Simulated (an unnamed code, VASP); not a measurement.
One calculation of Sb, two programs

The input INCAR:

```
ALGO = Normal
EDIFF = 1E-8
ENCUT = 520
ISIF = 2
ISMEAR = -1
LASPH = True
LCHARG = False
LEFG = True
LREAL = False
LWAVE = False
NBANDS = 12
NELM = 100
PREC = Accurate
SIGMA = 0.03
```

The input KPOINTS:

```
k-points
0
Gamma
  12 12 12
```

The input POSCAR:

```
Sb
1.0
    2.1755285804      1.2711226823      3.7609612501
   -2.1256720836      1.2496166789      3.7394552467
    0.0063035032     -2.4645793611      3.7315835032
Sb
2
Direct
    0.2336400000      0.2336400000      0.2336400000
    0.7663600000      0.7663600000      0.7663600000
```

Input for the unnamed code:

```yaml
crystal:
  lattice:
    - [2.1755285804, 1.2711226823, 3.7609612501]
    - [-2.1256720836, 1.2496166789, 3.7394552467]
    - [0.0063035032, -2.4645793611, 3.7315835032]
  atoms:
    - { symbol: Sb, position: [0.23364, 0.23364, 0.23364] }
    - { symbol: Sb, position: [0.76636, 0.76636, 0.76636] }
kpoints:
  mp_grid: { grid: [12, 12, 12] }
scf:
  occupations: { method: fermi_dirac, width: 0.03 }
hamiltonian:
  xc: lda
  pseudopotentials: { kind: paw }
output:
  forces: true
  stress: true
  eigenvalues: true
  efg: { contact_densities: true }
  write_density: true
  write_potential: true
  elf: true
  volumetric_format: npy
```

Change from the starting cell: equal xy, yz and zx shear strains of +1 %, PAW files.

Alike in both runs: task electric field gradients; functional LDA; k mesh 12 × 12 × 12; occupations fermi-dirac, width 0.03 eV; no spin polarisation.

```csv
,VASP,unnamed code
version,VASP 6.6.1,unnamed code
potentials or method,"VASP PAW LDA potentials, release 64 (Sb)","PAW with the unnamed code's default frozen-core files, scalar-relativistic"
plane-wave cutoff (eV),520,420
valence electrons in the cell,10,30
```

```csv
,VASP,unnamed code,unnamed code less VASP
pressure (GPa),-0.6,-0.8,-0.28
"traceless stress, the component that is largest in VASP (GPa)",-0.60,-0.59,+0.006
rms of the force components (eV/Å),0.087,0.052,-0.0355
size of Vzz on the site where it differs most (V/Å²),44.0,47.5,+3.48
```

LDA's correlation is that of Perdew and Zunger in VASP and of Perdew and Wang (1992) in the unnamed code. Atom by atom the forces differ by 0.040 eV/Å (rms over components). VASP's potentials hold 10 valence electrons a cell and the unnamed code's 30, so a difference there can come from the potentials and not from the codes.

Spin-orbit coupling is off throughout.

Run times:

- unnamed code: 67 s of wall time on 1 thread of an Arm Neoverse V1, started by `dft run input.yaml --threads 1 --pin off --max-ram 3072MiB --backend cpu --events-out ev --progress --plain --runs-dir out`.

Each run was timed once on a shared host, so it is rough. A run may also have computed things that aren't shown. The unnamed code was a development build. These times show the scale of the cost.
